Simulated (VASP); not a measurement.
Wanted: the native input for a VASP 6.6.1 run.

| Item | Value |
| --- | --- |
| Task | single point |
| Functional | PBEsol |
| Dispersion | D3(BJ) |
| Potentials or basis | VASP PAW PBE potentials, release 64 (Te, W_sv, Se) |
| Cutoff | 400 eV |
| k mesh | 12 × 12 × 1 |
| Occupations | gaussian, width 0.04 eV |
| Spin | no spin polarisation |
| Dipole correction | yes |
| Further INCAR settings | ALGO = Normal; EDIFF = 1e-06; NBANDS = 35; NELMDL = -8 |

The structure of Te3W2Se (an interface model) lies in POSCAR:

```
Te3W2Se
1.0
    3.3972275462      0.0000000000      0.0000000000
   -1.6986137731      2.9420853575      0.0000000000
    0.0000000000      0.0000000000     25.3200000000
Te W Se
3 2 1
Direct
    0.6666666667      0.3333333333      0.2868517072
    0.6666666667      0.3333333333      0.4326064564
    0.6666666667      0.3333333333      0.7125019459
    0.3333333333      0.6666666667      0.3597310874
    0.3333333333      0.6666666667      0.6392166929
    0.6666666667      0.3333333333      0.5758061701
```

The input as run:

INCAR

```
SYSTEM = Te3W2Se
PREC = Accurate
ENCUT = 400
EDIFF = 1E-6
ISMEAR = 0
SIGMA = 0.04
LREAL = .FALSE.
LASPH = .TRUE.
NELM = 120
ALGO = Normal
ISIF = 2
LWAVE = .FALSE.
LCHARG = .TRUE.
LDIPOL = .TRUE.
IDIPOL = 3
DIPOL = 0.5 0.5 0.501
GGA = PS
IVDW = 12
LELF = .TRUE.
LVHAR = .TRUE.
LVACPOTAV = .TRUE.
NBANDS = 35
GGA_COMPAT = .FALSE.
NELMDL = -8
```

KPOINTS

```
Automatic mesh
0
G
  12 12 1
  0 0 0
```

Potentials or basis: VASP PAW PBE potentials, release 64 (Te, W_sv, Se).

Run with:

```bash
$ cat potpaw_PBE.64/Te/POTCAR potpaw_PBE.64/W_sv/POTCAR potpaw_PBE.64/Se/POTCAR > POTCAR
$ mpirun -np 1 vasp_std > vasp.out
```

Results of the run:

```
Largest force              : 0.053 eV/Å
Band gap on the k mesh     : 0.89 eV
Dispersion energy per atom : -0.416 eV
```

Caveat: the PAW data sets were made with another functional, which shifts forces and pressure a little; spin-orbit coupling is left out, which moves the levels of the heavy elements.

Wall time 3.9 min on 1 thread of Intel(R) Xeon(R) Processor (Emerald Rapids), on a shared host, peak memory 0.36 GiB.
